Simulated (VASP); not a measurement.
# AgH12O6F in VASP: further runs

The runs below take AgH12O6F through molecular dynamics, single point, with PBE+D3(BJ).

Program: VASP 6.6.1. These are calculated values, not measurements. Logs are shortened: lines on timing, memory, paths and dates and some standing lists are left out, and cuts for length are marked.

## Step 1: The cell of the first run

The cell holds a disordered packing, 20 atoms: a = 6.269 Å, b = 6.269 Å, c = 6.269 Å, α = 90.00°, β = 90.00°, γ = 90.00°.

## Step 2: Molecular dynamics, PBE+D3(BJ)

The input, INCAR:

```
PREC = Normal
ENCUT = 440
EDIFF = 1E-5
ISMEAR = -1
SIGMA = 0.02
LREAL = F
LASPH = T
NELM = 120
ALGO = Normal
ISIF = 2
LWAVE = F
LCHARG = T
GGA = PE
IVDW = 12
IBRION = 0
NSW = 40
POTIM = 0.5
TEBEG = 1000.0
TEEND = 1000.0
ISYM = 0
NELMIN = 4
RANDOM_SEED = 95974 0 0
MDALGO = 3
LANGEVIN_GAMMA = 20 20 20 20
GGA_COMPAT = F
MAXMIX = 40
```

The input, KPOINTS:

```
regular mesh
0
Gamma
  1 1 1
```

The input, POSCAR:

```
AgH12O6F
1.0
    6.2692210000      0.0000000000      0.0000000000
    0.0000000000      6.2692210000      0.0000000000
    0.0000000000      0.0000000000      6.2692210000
O H Ag F
6 12 1 1
Direct
    0.5130524400      0.2077904000      0.0212829400
    0.3572641400      0.4331109500      0.5888659800
    0.3043976600      0.9240283100      0.2842048900
    0.8161529400      1.0226375400      0.5735281500
    0.1449852300      0.9672594700      0.8588608400
    0.6203666100      0.6970641600      0.7928379600
    0.6427387600      0.2988416700      0.0434602100
    0.5259660700      0.1608561800     -0.1258806100
    0.2937686900      0.5124157600      0.4720177100
    0.4643054400      0.5333142700      0.6529270800
    0.3054282200      0.9755076300      0.4302570100
    0.3940043100      1.0298959300      0.2080162600
    0.7421752600      0.8889570000      0.6103501300
    0.8922432200      0.9907676300      0.4406779000
    0.1189323400      0.9265507400      1.0083834600
    0.0059732900      0.9575282800      0.7816582900
    0.7156338000      0.6065197300      0.8919652000
    0.5195704600      0.7642482100      0.8922532800
    0.1285435600      0.3790171500      0.8650371600
    0.8383092700      0.4629028800      0.0350949600
```

Potentials or basis: VASP PAW PBE potentials, release 64 (O, H, Ag, F).

On the command line:

```sh
> cat potpaw_PBE.64/O/POTCAR potpaw_PBE.64/H/POTCAR potpaw_PBE.64/Ag/POTCAR potpaw_PBE.64/F/POTCAR > POTCAR
> mpirun -np 1 vasp_gam > vasp.out
```

OUTCAR:

```text
PREC = Normal
   ENCUT = 440
   EDIFF = 1E-5
   ISMEAR = -1
   LREAL = F
   LASPH = T
   NELM = 120
   ISIF = 2
   GGA = PE
   IVDW = 12
   IBRION = 0
   NSW = 40
   POTIM = 0.5
   TEBEG = 1000.0
   ISYM = 0
   NELMIN = 4
 IVDW          = 12

 ion  position               nearest neighbor table
   1  0.513  0.208  0.021-   8 0.97   7 1.00
   2  0.357  0.433  0.589-   9 0.97  10 1.00  19 2.27
   3  0.304  0.924  0.284-  11 0.97  12 0.99
   4  0.816  0.023  0.574-  14 0.98  13 0.99
   5  0.145  0.967  0.859-  15 0.99  16 1.00  19 2.58
   6  0.620  0.697  0.793-  18 0.98  17 1.03
   7  0.643  0.299  0.043-   1 1.00
   8  0.526  0.161  0.874-   1 0.97
   9  0.294  0.512  0.472-   2 0.97
  10  0.464  0.533  0.653-   2 1.00
  11  0.305  0.976  0.430-   3 0.97
  12  0.394  0.030  0.208-   3 0.99
  13  0.742  0.889  0.610-   4 0.99
  14  0.892  0.991  0.441-   4 0.98
  15  0.119  0.927  0.008-   5 0.99
  16  0.006  0.958  0.782-   5 1.00
  17  0.716  0.607  0.892-   6 1.03
  18  0.520  0.764  0.892-   6 0.98
  19  0.129  0.379  0.865-  20 2.17   2 2.27   5 2.58
  20  0.838  0.463  0.035-  19 2.17

IMPORTANT INFORMATION: All symmetrisations will be switched off!
NOSYMM: (Re-)initialisation of all symmetry stuff for point group C_1.

----------------------------------------------------------------------------------------

                                     Primitive cell

  volume of cell :     246.4000

  direct lattice vectors                    reciprocal lattice vectors
     6.269221000  0.000000000  0.000000000     0.159509451  0.000000000  0.000000000
     0.000000000  6.269221000  0.000000000     0.000000000  0.159509451  0.000000000
     0.000000000  0.000000000  6.269221000     0.000000000  0.000000000  0.159509451

  length of vectors
     6.269221000  6.269221000  6.269221000     0.159509451  0.159509451  0.159509451

  position of ions in fractional coordinates (direct lattice)
     0.513052440  0.207790400  0.021282940
     0.357264140  0.433110950  0.588865980
     0.304397660  0.924028310  0.284204890
     0.816152940  0.022637540  0.573528150
     0.144985230  0.967259470  0.858860840
     0.620366610  0.697064160  0.792837960
[... 12 lines left out ...]
     0.128543560  0.379017150  0.865037160
     0.838309270  0.462902880  0.035094960

  ion indices of the primitive-cell ions
   primitive index   ion index
                 1           1
                 2           2
                 3           3
                 4           4
                 5           5
                 6           6
[... 12 lines left out ...]
                19          19
                20          20

----------------------------------------------------------------------------------------

 KPOINTS: regular mesh

Automatic generation of k-mesh.
 Grid dimensions read from file:
 generate k-points for:    1    1    1

 Generating k-lattice:

  Cartesian coordinates                     Fractional coordinates (reciprocal lattice)
     0.159509451  0.000000000  0.000000000     1.000000000  0.000000000  0.000000000
     0.000000000  0.159509451  0.000000000     0.000000000  1.000000000  0.000000000
     0.000000000  0.000000000  0.159509451     0.000000000  0.000000000  1.000000000

  Length of vectors
     0.159509451  0.159509451  0.159509451

  Shift w.r.t. Gamma in fractional coordinates (k-lattice)
     0.000000000  0.000000000  0.000000000

 Subroutine IBZKPT returns following result:
 ===========================================

 Found      1 irreducible k-points:

 Following reciprocal coordinates:
            Coordinates               Weight
  0.000000  0.000000  0.000000      1.000000
   k-points           NKPTS =      1   k-points in BZ     NKDIM =      1   number of bands    NBANDS=     44
   number of dos      NEDOS =    301   number of ions     NIONS =     20
   total plane-waves  NPLWV =  32768
   dimension x,y,z NGX =    32 NGY =   32 NGZ =   32
   dimension x,y,z NGXF=    64 NGYF=   64 NGZF=   64
   ions per type =               6  12   1   1
   NGX,Y,Z   is equivalent  to a cutoff of   8.49,  8.49,  8.49 a.u.
   NGXF,Y,Z  is equivalent  to a cutoff of  16.97, 16.97, 16.97 a.u.
 SYSTEM =  unknown system
   PREC   = normal    normal or accurate (medium, high low for compatibility)
   ISTART =      0    job   : 0-new  1-cont  2-samecut
   ICHARG =      2    charge: 1-file 2-atom 10-const
   ISPIN  =      1    spin polarized calculation?
   LNONCOLLINEAR =      F non collinear calculations
   LSORBIT =      F    spin-orbit coupling
   LASPH  =      T    aspherical Exc in radial PAW
   ENCUT  =  440.0 eV  32.34 Ry    5.69 a.u.  10.72 10.72 10.72*2*pi/ulx,y,z
   NELM   =    120;   NELMIN=  4; NELMDL= -5     # of ELM steps
   EDIFF  = 0.1E-04   stopping-criterion for ELM
   LREAL  =      F    real-space projection
   EDIFFG = 0.1E-03   stopping-criterion for IOM
   NSW    =     40    number of steps for IOM
   IBRION =      0    ionic relax: 0-MD 1-quasi-New 2-CG
   NFREE  =      0    steps in history (QN), initial steepest desc. (CG)
   ISIF   =      2    stress and relaxation
   ISYM   =      0    0-nonsym 1-usesym 2-fastsym
   POTIM  = 0.5000    time-step for ionic-motion
   TEBEG  = 1000.0;   TEEND  =1000.0 temperature during run
   PSTRESS=    0.0 pullay stress
   NELECT =      66.0000    total number of electrons
   NUPDOWN=      -1.0000    fix difference up-down
   EMIN   =  10.00;   EMAX   =-10.00  energy-range for DOS
   EFERMI =   0.00;   METHOD = LEGACY
   ISMEAR =    -1;   SIGMA  =   0.02  broadening in eV -4-tet -1-fermi 0-gaus
   EFERMI_NEDOS =   21; number of points for ismear=-14 and -15
   IALGO  =     38    algorithm
   IMIX   =      4    mixing-type and parameters
     AMIX     =   0.40;   BMIX     =  1.00
     AMIX_MAG =   1.60;   BMIX_MAG =  1.00
  volume/ion in A,a.u.               =      12.32        83.14
  Fermi-wavevector in a.u.,A,eV,Ry     =   1.055300  1.994228 15.152235  1.113658
  Thomas-Fermi vector in A             =   2.190493
   LORBIT       =      0    0 simple, 1 ext, 2 COOP (PROOUT), +10 PAW based schemes
   GGA     = PE    functional components
   LHFCALC =     F    Hartree Fock is set to
   AEXX    =    0.0000 exact exchange contribution
   IVDW    =    12    specifies the selected vdW correction
   LEPSILON=     F    determine dielectric tensor
   LRPA    =     F    only Hartree local field effects (RPA)
 molecular dynamics for ions
 non-spin polarized calculation
  energy-cutoff  :      440.00
  volume of cell :      246.40
 maximum number of plane-waves:      2569
   NGX = 21   NGY = 21   NGZ = 21

--------------------------------------- Ionic step        1  -------------------------------------------

 number of electron      65.9999944 magnetization

 Free energy of the ion-electron system (eV)
  ---------------------------------------------------
  ext. energy  EPLUGINS =         0.00000000
  ---------------------------------------------------
  free energy    TOTEN  =       -94.07578400 eV

  energy without entropy =      -94.07578400  energy(sigma->0) =      -94.07578400

------------------------ aborting loop because EDIFF is reached ----------------------------------------

 Edisp (eV)   -0.82070

 E8    (eV) :    -0.2066

  FORCE on cell =-STRESS in cart. coord.  units (eV):
  Direction    XX          YY          ZZ          XY          YZ          ZX
  --------------------------------------------------------------------------------------
  -------------------------------------------------------------------------------------
  Total      -2.83966    -3.62054    -3.58080     0.92936     0.25332     0.59429
  in kB     -18.46442   -23.54202   -23.28361     6.04304     1.64715     3.86427
  external pressure =      -21.76 kB  Pullay stress =        0.00 kB

 VOLUME and BASIS-vectors are now :
 -----------------------------------------------------------------------------
  energy-cutoff  :      440.00
  volume of cell :      246.40
      direct lattice vectors                 reciprocal lattice vectors
     6.269221000  0.000000000  0.000000000     0.159509451  0.000000000  0.000000000
     0.000000000  6.269221000  0.000000000     0.000000000  0.159509451  0.000000000
     0.000000000  0.000000000  6.269221000     0.000000000  0.000000000  0.159509451
[... 166 lines left out ...]
  energy  without entropy=      -94.7011666175  energy(sigma->0) =      -94.70116662

  ENERGY OF THE ELECTRON-ION-THERMOSTAT SYSTEM (eV)
  ---------------------------------------------------
% ion-electron   TOTEN  =       -94.701167  see above
  kinetic energy EKIN   =         2.254116
  kin. lattice  EKIN_LAT=         0.000000  (temperature  871.93 K)
  nose potential ES     =         0.000000
  nose kinetic   EPS    =         0.000000
  ---------------------------------------------------
  total energy   ETOTAL =       -92.447051 eV

[... ionic steps 4 to 37 ...]

--------------------------------------- Ionic step       38  -------------------------------------------

 number of electron      65.9999874 magnetization

------------------------ aborting loop because EDIFF is reached ----------------------------------------

 Edisp (eV)   -0.82418

 E8    (eV) :    -0.2075

  FORCE on cell =-STRESS in cart. coord.  units (eV):
  Direction    XX          YY          ZZ          XY          YZ          ZX
  --------------------------------------------------------------------------------------
  -------------------------------------------------------------------------------------
  Total      -1.57105    -2.37366    -0.51329     1.40648    -2.64558    -2.51815
  in kB     -10.21553   -15.43437    -3.33758     9.14541   -17.20249   -16.37390
  external pressure =       -9.66 kB  Pullay stress =        0.00 kB
[... 109 lines left out ...]
  ENERGY OF THE ELECTRON-ION-THERMOSTAT SYSTEM (eV)
  ---------------------------------------------------
% ion-electron   TOTEN  =       -94.000262  see above
  kinetic energy EKIN   =         1.920807
  kin. lattice  EKIN_LAT=         0.000000  (temperature  743.00 K)
  nose potential ES     =         0.000000
  nose kinetic   EPS    =         0.000000
  ---------------------------------------------------
  total energy   ETOTAL =       -92.079455 eV

--------------------------------------- Ionic step       40  -------------------------------------------

 number of electron      65.9999878 magnetization

 Free energy of the ion-electron system (eV)
  ---------------------------------------------------
  ext. energy  EPLUGINS =         0.00000000
  ---------------------------------------------------
  free energy    TOTEN  =       -93.11905538 eV

  energy without entropy =      -93.11905538  energy(sigma->0) =      -93.11905538

 E-fermi :  -2.4703     XC(G=0):  -6.6876

 val. band max:       -2.9562998065   @ k =   0.0000   0.0000   0.0000
 cond. band min:       0.2942905647   @ k =   0.0000   0.0000   0.0000
 fundamental gap:      3.2505903712
 Fermi energy:        -2.4703119113

 k-point     1 :       0.0000    0.0000    0.0000
  band No.  band energies     occupation
      1     -24.7497      2.00000
      2     -22.4729      2.00000
      3     -22.1916      2.00000
      4     -21.8194      2.00000
      5     -21.1473      2.00000
      6     -20.9788      2.00000
[... 87 lines left out ...]
  FREE ENERGIE OF THE ION-ELECTRON SYSTEM (eV)
  ---------------------------------------------------
  free  energy   TOTEN  =       -93.9435950101 eV

  energy  without entropy=      -93.9435950101  energy(sigma->0) =      -93.94359501

  ENERGY OF THE ELECTRON-ION-THERMOSTAT SYSTEM (eV)
  ---------------------------------------------------
% ion-electron   TOTEN  =       -93.943595  see above
  kinetic energy EKIN   =         1.984361
  kin. lattice  EKIN_LAT=         0.000000  (temperature  767.58 K)
  nose potential ES     =         0.000000
  nose kinetic   EPS    =         0.000000
  ---------------------------------------------------
  total energy   ETOTAL =       -91.959234 eV
```

It took 8.6 min on 1 thread of Intel Xeon 8481C, shared host; peak memory 0.23 GiB.

Results:

```yaml
Dispersion_energy_per_atom: -0.041 eV
```

Caveat: the k points lie up to 1.00 Å⁻¹ apart, too coarse for converged energies, forces and pressures; the cutoff is under 1.25 times the usual one of these potentials, so pressure, stress and relaxed cells hold a basis-set (Pulay) error.

## Step 3: Single point, PBE+D3(BJ)

The input, INCAR:

```
ALGO = Normal ; EDIFF = 1E-6
ENCUT = 520 ; GGA = PE
GGA_COMPAT = False ; ISIF = 2
ISMEAR = -1 ; IVDW = 12
LASPH = True ; LCHARG = True
LELF = True ; LREAL = False
LVHAR = True ; LWAVE = False
NBANDS = 49 ; NELM = 120
PREC = Accurate ; SIGMA = 0.02
```

The input, KPOINTS:

```
k-points
0
Gamma
  1 1 1
```

The input, POSCAR:

```
AgH12O6F
1.0
    6.2692210000      0.0000000000      0.0000000000
    0.0000000000      6.2692210000      0.0000000000
    0.0000000000      0.0000000000      6.2692210000
O H Ag F
6 12 1 1
Direct
    0.6720452190      0.3236765780      0.2588359862
    0.3383833494      0.3296900843      0.6234426893
    0.2493451738      0.6655212825      0.2020506216
    1.1023379141      1.1131526549      0.2504298381
   -0.0210392966      0.9542812416      0.8460540791
    0.5575174332      0.8086650638      0.5702941402
    0.5157897608      0.3013612058      0.2689010325
    0.7016820750      0.3755969043      0.0930737647
    0.2186236536      0.3080446518      0.5371799782
    0.3845772864      0.1965634965      0.6778992159
    0.3309980618      0.7871472389      0.1651082327
    0.2081757845      0.6605286367      0.3419563611
    1.0075095454      1.0084666022      0.1697021049
    0.9880493924      1.2335184866      0.2796679205
   -0.1128848385      0.9737254437      0.6927176439
   -0.0635804672      0.8104356187      0.9193327209
    0.5906794481      0.6801323482      0.6485654278
    0.6180512698      0.7864453973      0.4364976127
    0.1062332944      0.3864275960      0.8911474009
    0.7668576367      0.4850363386     -0.1355351805
```

Potentials or basis: VASP PAW PBE potentials, release 64 (O, H, Ag, F).

On the command line:

```sh
> cat potpaw_PBE.64/O/POTCAR potpaw_PBE.64/H/POTCAR potpaw_PBE.64/Ag/POTCAR potpaw_PBE.64/F/POTCAR > POTCAR
> mpirun -np 1 vasp_gam > vasp.out
```

Run time: 35 s. Hardware: 1 thread of Intel Xeon 8481C, shared host; peak memory 0.32 GiB.

Results (log left out):

```yaml
Free_energy: -92.2533 eV
Pressure: -2.2 GPa
Largest_force: 4.456 eV/Å
Dispersion_energy_per_atom: -0.040 eV
```

Forces on the atoms (eV/Å):
```
O    0.088  0.634 -2.664
O    1.198  1.912  0.963
O   -0.118 -1.687 -3.687
O   -2.709  1.293 -0.040
O   -1.984 -1.088 -2.326
O   -0.858  1.021  1.810
H    1.012  0.224 -0.062
H   -0.699 -0.505  2.257
H   -1.417 -0.940 -1.545
H    0.607 -1.577  0.068
H    0.478  1.009  0.254
H   -0.449  0.553  3.250
H    1.107  1.262  0.645
H    1.289 -2.036 -0.429
H    1.675 -1.089  3.983
H    0.194  1.725 -1.861
H    0.236 -0.642  0.510
H    0.876 -0.417 -2.136
Ag  -0.634  0.367  0.480
F    0.109 -0.017  0.529
```

Stress tensor (GPa, compression positive):
```
-2.26  0.02 -1.55
 0.02 -2.67  1.94
-1.55  1.94 -1.54
```

Levels at points of the mesh, in eV from the Fermi level:
| k point | band 30 | band 31 | band 32 | band 33 | band 34 | band 35 | band 36 | band 37 |
| --- | --- | --- | --- | --- | --- | --- | --- | --- |
| (0.00, 0.00, 0.00) | -0.92 | -0.71 | -0.60 | -0.56 | 2.31 | 5.33 | 6.06 | 6.50 |

Caveat: the k points lie up to 1.00 Å⁻¹ apart, too coarse for converged energies, forces and pressures; the atoms stand as in a frame of molecular dynamics.
